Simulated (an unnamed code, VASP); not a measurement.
## One calculation of NaHf2, two programs

```
Na Hf
1.0
     5.38296    0.00000    0.00000
    -2.69148    4.66178    0.00000
     0.00000    0.00000    2.87265
Na Hf
1 2
Direct
  0.00000 0.00000 0.00000
  0.33333 0.66667 0.50000
  0.66667 0.33333 0.50000
```

Alike in both runs: functional PBE; k mesh 12 × 12 × 16; occupations gaussian, width 0.1 eV; no spin polarisation.

The unnamed code relaxed the structure, and its values are those at the end. VASP's run is a single point on that final structure, the one shown.

|  | VASP | unnamed code |
| --- | --- | --- |
| version | VASP 6.6.1 | unnamed code |
| potentials or method | VASP PAW PBE potentials, release 64 (Na_pv, Hf_pv) | scalar-relativistic, plane waves, PAW |
| plane-wave cutoff (eV) | 520 | 420 |
| valence electrons in the cell | 27 | 61 |

|  | VASP | unnamed code | unnamed code less VASP |
| --- | --- | --- | --- |
| gap on the k mesh at the Fermi level (eV) | none | none | - |
| pressure (GPa) | -0.1 | 0.0 | +0.11 |

A gap of «none» marks a metal or a gap that the smearing closes. VASP's potentials hold 27 valence electrons a cell and the unnamed code's 61, so a difference there can come from the potentials and not from the codes.

Spin-orbit coupling is off throughout.

Time and hardware:

|  | unnamed code | VASP |
| --- | --- | --- |
| wall time | 56 s | not given |
| run on | 1 thread | 1 core |
| processor | Intel Xeon 6975P-C (Granite Rapids) | Intel Xeon Platinum 8488C (Sapphire Rapids) |
| launch command | `dft run input.yaml --threads 1 --pin off --max-ram 2560MiB --backend cpu --events-out ev --progress --plain --runs-dir out` | `mpirun -np 1 vasp_std > vasp.out` |

Each time is that of a single run on a host shared with other jobs, which can slow it. The unnamed code's time covers its whole relaxation, of 5 steps. The unnamed code was a development build.
